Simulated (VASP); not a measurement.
# GaN in VASP: a series of runs, part 2 of 2

VASP 6.6.1.

### 3 Single point, PBE

This run uses another cell than the first one.

The input, INCAR:

```
PREC = Accurate ; ENCUT = 520
EDIFF = 1E-6 ; ISMEAR = 0
SIGMA = 0.02 ; LREAL = F
LASPH = T ; NELM = 120
ALGO = Normal ; ISIF = 2
LWAVE = F ; LCHARG = T
LDIPOL = T ; IDIPOL = 3
DIPOL = 0.5 0.5 0.500 ; GGA = PE
LELF = T ; LVHAR = T
LVACPOTAV = T ; NBANDS = 16
GGA_COMPAT = F ; NELMDL = -8
```

The input, KPOINTS:

```
regular mesh
0
Gamma
  12 12 1
```

The input, POSCAR:

```
GaN
1.0
    3.2190000000      0.0000000000      0.0000000000
   -1.6095000000      2.7877357748      0.0000000000
    0.0000000000      0.0000000000     28.0000000000
Ga N
1 1
Direct
    0.3333333333      0.6666666667      0.5051071429
    0.6666666667      0.3333333333      0.4948928571
```

Potentials or basis: VASP PAW PBE potentials, release 64 (Ga_d, N).

On the command line:

```sh
cat potpaw_PBE.64/Ga_d/POTCAR potpaw_PBE.64/N/POTCAR > POTCAR
mpirun -np 1 vasp_std > vasp.out
```

OUTCAR:

```text
PREC = Accurate
   ENCUT = 520
   EDIFF = 1E-6
   ISMEAR = 0
   LREAL = F
   LASPH = T
   NELM = 120
   ISIF = 2
   GGA = PE
   NELMDL = -8

 ion  position               nearest neighbor table
   1  0.333  0.667  0.505-   2 1.88   2 1.88   2 1.88
   2  0.667  0.333  0.495-   1 1.88   1 1.88   1 1.88

  LATTYP: Found a hexagonal cell.
 ALAT       =     3.2190000000
 C/A-ratio  =     8.6983535259

  Lattice vectors:

 A1 = (   3.2190000000,   0.0000000000,   0.0000000000)
 A2 = (  -1.6095000000,   2.7877357748,   0.0000000000)
[... 544 lines left out ...]
  Direction    XX          YY          ZZ          XY          YZ          ZX
  --------------------------------------------------------------------------------------
  -------------------------------------------------------------------------------------
  Total       -0.5626173     -0.5626173     -0.3173597      0.0000000      0.0000000      0.0000000
  in kB       -3.5875096     -3.5875096     -2.0236326      0.0000000      0.0000000      0.0000000
  external PRESSURE =      -3.0662173 kB  Pullay stress =       0.0000000 kB

 VOLUME and BASIS-vectors are now :
 -----------------------------------------------------------------------------
  energy-cutoff  :      520.00
  volume of cell :      251.26
      direct lattice vectors                 reciprocal lattice vectors
     3.219000000  0.000000000  0.000000000     0.310655483  0.179357027  0.000000000
    -1.609500000  2.787735775  0.000000000     0.000000000  0.358714054  0.000000000
     0.000000000  0.000000000 28.000000000     0.000000000  0.000000000  0.035714286

 POSITION                                       TOTAL-FORCE (eV/Angst)
 -----------------------------------------------------------------------------------
     -0.00000      1.85849     14.14300         0.000000      0.000000     -1.078387
      1.60950      0.92925     13.85700        -0.000000     -0.000000      1.078387
 -----------------------------------------------------------------------------------
    total drift:                                0.000001     -0.000000      0.000054

  FREE ENERGIE OF THE ION-ELECTRON SYSTEM (eV)
  ---------------------------------------------------
  free  energy   TOTEN  =       -11.3043557518 eV

  energy  without entropy=      -11.3043557518  energy(sigma->0) =      -11.30435575

 vacuum level on the upper side and lower side of the slab         0.147         1.736
```

OSZICAR:

```text
N       E                     dE             d eps       ncg     rms          rms(c)
DAV:   1     0.108982994712E+03    0.10898E+03   -0.75162E+03   664   0.880E+02
DAV:   2     0.553336748402E+01   -0.10345E+03   -0.96090E+02   808   0.199E+02
DAV:   3    -0.132826949581E+02   -0.18816E+02   -0.18542E+02   744   0.815E+01
[... 22 lines left out ...]
DAV:  26    -0.113043383558E+02   -0.35070E-04   -0.94236E-06   752   0.351E-02    0.243E-03
DAV:  27    -0.113043458462E+02   -0.74903E-05   -0.10683E-06   704   0.691E-03    0.221E-03
DAV:  28    -0.113043532184E+02   -0.73722E-05   -0.11730E-06   632   0.141E-02    0.310E-03
DAV:  29    -0.113043549153E+02   -0.16969E-05   -0.21761E-07   632   0.609E-03    0.197E-03
DAV:  30    -0.113043557518E+02   -0.83659E-06   -0.20426E-07   592   0.470E-03
   1 F= -.11304356E+02 E0= -.11304356E+02  d E =-.368201E-26
```

stdout:

```text
POSCAR found type information on POSCAR GaN
 POSCAR found :  2 types and       2 ions
 scaLAPACK will be used
 LDA part: xc-table for (Slater+PW92), standard interpolation
 POSCAR, INCAR and KPOINTS ok, starting setup
 FFT: planning ... GRIDC
 FFT: planning ... GRID_SOFT
 FFT: planning ... GRID
 WAVECAR not read
 entering main loop
 -----------------------------------------------------------------------------
|                                                                             |
|           W    W    AA    RRRRR   N    N  II  N    N   GGGG   !!!           |
|           W    W   A  A   R    R  NN   N  II  NN   N  G    G  !!!           |
|           W    W  A    A  R    R  N N  N  II  N N  N  G       !!!           |
|           W WW W  AAAAAA  RRRRR   N  N N  II  N  N N  G  GGG   !            |
|           WW  WW  A    A  R   R   N   NN  II  N   NN  G    G                |
|           W    W  A    A  R    R  N    N  II  N    N   GGGG   !!!           |
|                                                                             |
|     Did not find any points to average over, which means that no vacuum     |
|     field-free region was found. Please increase the size of  your cell     |
|     in the dimension of the dipole correction to obtain accurate            |
|     workfunction values.                                                    |
|                                                                             |
 -----------------------------------------------------------------------------
```

Run time: 2 min. Hardware: 1 thread of Intel Xeon 8481C, shared host; peak memory 0.34 GiB.

What came out:

```yaml
Free_energy: -11.3044 eV
Largest_force: 1.078 eV/Å
Band_gap_on_the_k_mesh: 2.01 eV (least direct gap 2.17 eV)
```

Forces on the atoms (eV/Å):
```
Ga   0.000  0.000 -1.078
N    0.000  0.000  1.078
```
